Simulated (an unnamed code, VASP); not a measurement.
Two plane-wave programs on AlRu

INCAR

```
SYSTEM = AlRu
PREC     = Accurate       ! precision mode
ENCUT    = 520            ! plane-wave cutoff, eV
EDIFF    = 1E-6           ! SCF threshold, eV
ISMEAR   = 0              ! smearing method
SIGMA    = 0.15           ! smearing width, eV
LREAL    = .FALSE.        ! projectors in reciprocal space
LASPH    = .TRUE.         ! aspherical terms in the spheres
NELM     = 60             ! most SCF steps
ALGO     = Fast           ! electronic algorithm
ISIF     = 2              ! what is computed and relaxed
LWAVE    = .FALSE.        ! write WAVECAR
LCHARG   = .FALSE.        ! write CHGCAR
GGA      = PE             ! functional
NBANDS   = 25             ! bands
```

Contents of KPOINTS:

```
regular mesh
0
G
  18 18 18
  0 0 0
```

The input POSCAR:

```
AlRu
1.0
   -3.0040847246      0.0000000000     -3.0040847246
    0.0000000000     -3.0040847246     -3.0040847246
   -3.0040847246     -3.0040847246      0.0000000000
Al Ru
2 2
Direct
    0.4750339931      0.5249660069      0.5249660069
    0.0249660069     -0.0249660069     -0.0249660069
    0.2500000000      0.2500000000      0.2500000000
    0.7500000000      0.7500000000      0.7500000000
```

Input for the unnamed code:

```yaml
crystal:
  lattice:
    - [-3.0040847246, 0.0, -3.0040847246]
    - [0.0, -3.0040847246, -3.0040847246]
    - [-3.0040847246, -3.0040847246, 0.0]
  atoms:
    - { symbol: Al, position: [0.4750339931, 0.5249660069, 0.5249660069] }
    - { symbol: Al, position: [0.0249660069, -0.0249660069, -0.0249660069] }
    - { symbol: Ru, position: [0.25, 0.25, 0.25] }
    - { symbol: Ru, position: [0.75, 0.75, 0.75] }
basis:
  ecutwfc: 420
kpoints:
  mp_grid: { grid: [18, 18, 18] }
hamiltonian:
  xc: pbe
scf:
  occupations: { method: gaussian, width: 0.15 }
output:
  forces: true
  stress: true
  eigenvalues: true
  write_density: true
  write_potential: true
  elf: true
  volumetric_format: npy
```

Change from the starting cell: mode 10 (331.0 1/cm) frozen in, largest displacement +0.150 Å.

Alike in both runs: task single point; functional PBE; k mesh 18 × 18 × 18; occupations gaussian, width 0.15 eV; no spin polarisation.

```csv
,VASP,unnamed code
version,VASP 6.6.1,unnamed code
potentials or method,"VASP PAW PBE potentials, release 64 (Al, Ru_pv)","scalar-relativistic, plane waves, PAW"
plane-wave cutoff (eV),520,420
valence electrons in the cell,34,38
```

|  | VASP | unnamed code | unnamed code less VASP |
| --- | --- | --- | --- |
| gap on the k mesh at the Fermi level (eV) | none | none | - |
| pressure (GPa) | 2.0 | 2.0 | -0.01 |
| traceless stress, the component that is largest in VASP (GPa) | 0.46 | 0.46 | +0.002 |
| rms of the force components (eV/Å) | 0.710 | 0.710 | -0.0008 |

Atom by atom the forces differ by 0.001 eV/Å (rms over components). A gap of «none» marks a metal or a gap that the smearing closes. VASP's potentials hold 34 valence electrons a cell and the unnamed code's 38, so a difference there can come from the potentials and not from the codes.

How long it took:

|  | unnamed code | VASP |
| --- | --- | --- |
| wall time | 34 s | not given |
| run on | 2 threads | 1 core |
| processor | Intel Xeon at 2.5 GHz (Skylake/Cascade Lake) | Intel Xeon 8259CL |
| launch command | `dft run input.yaml --threads 2 --pin off --max-ram 5120MiB --backend cpu --events-out ev --progress --plain --runs-dir out` | `mpirun -np 1 vasp_std > vasp.out` |

Each time is that of a single run on a shared host, so it is rough. A run may also have computed things that aren't shown. The unnamed code was a development build.
